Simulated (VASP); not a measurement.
The system is SrGe2Mo2.

```
Sr Ge Mo
1.0
     4.65571    0.00000    0.00000
     0.00000    4.65571    0.00000
     0.00000    0.00000    4.90237
Sr Ge Mo
1 2 2
Direct
  0.50000 0.50000 0.00000
  0.50000 0.50000 0.50000
  0.00000 0.00000 0.50000
  0.00000 0.50000 0.50000
  0.50000 0.00000 0.50000
```

The cell was generated, and may not be a known phase.

| Quantity | Value |
| --- | --- |
| Program | VASP 6.6.1 |
| Task | relaxation of cell and atoms |
| Functional | PBE |
| Potentials or basis | VASP PAW PBE potentials, release 64 (Sr_sv, Ge_d, Mo_sv) |
| Cutoff | 600 eV |
| k mesh | 4 × 4 × 4 |
| Occupations | gaussian, width 0.1 eV |
| Spin | no spin polarisation |

At the start: pressure 31.7 GPa; volume 21.25 Å³/atom.

How do energy, volume and symmetry change on relaxing?

Over 8 steps the energy falls by 674.4 meV/atom and the volume is 29.39 Å³/atom (+38.3 %); space group P4/mmm (No. 123, to 0.1 Å) before and after.

The path:
| step | energy change (eV) | largest force (eV/Å) | pressure (GPa) | volume (Å³) |
| --- | --- | --- | --- | --- |
| 1 | 0.0000 | 0.0000 | 31.73 | 106.26 |
| 2 | -0.9155 | 0.0000 | -11.14 | 184.84 |
| 3 | -2.7288 | 0.0000 | -1.69 | 141.41 |
| 4 | -3.3610 | 0.0000 | 0.91 | 146.21 |
| 5 | -3.3704 | 0.0000 | 0.45 | 145.75 |
| 6 | -3.3702 | 0.0000 | 0.51 | 145.83 |
| 7 | -3.3708 | 0.0000 | -0.37 | 147.81 |
| 8 | -3.3718 | 0.0000 | 0.02 | 146.93 |

Final structure:
```
Sr Ge Mo
1.0
     4.91934    0.00000    0.00000
     0.00000    4.91934    0.00000
     0.00000    0.00000    6.07138
Sr Ge Mo
1 2 2
Direct
  0.50000 0.50000 0.00000
  0.50000 0.50000 0.50000
  0.00000 0.00000 0.50000
  0.00000 0.50000 0.50000
  0.50000 0.00000 0.50000
```

Caveat: the volume moved by over 15 % at a fixed basis, so the end points are rough.

The PBE cell relaxation behind this (5 atoms in its input) took 11 min (wall time) on one MPI rank of AMD EPYC 7R13 (Zen 3). The command was `mpirun -np 1 vasp_std > vasp.out`. The host was shared with other jobs, which can slow a run.
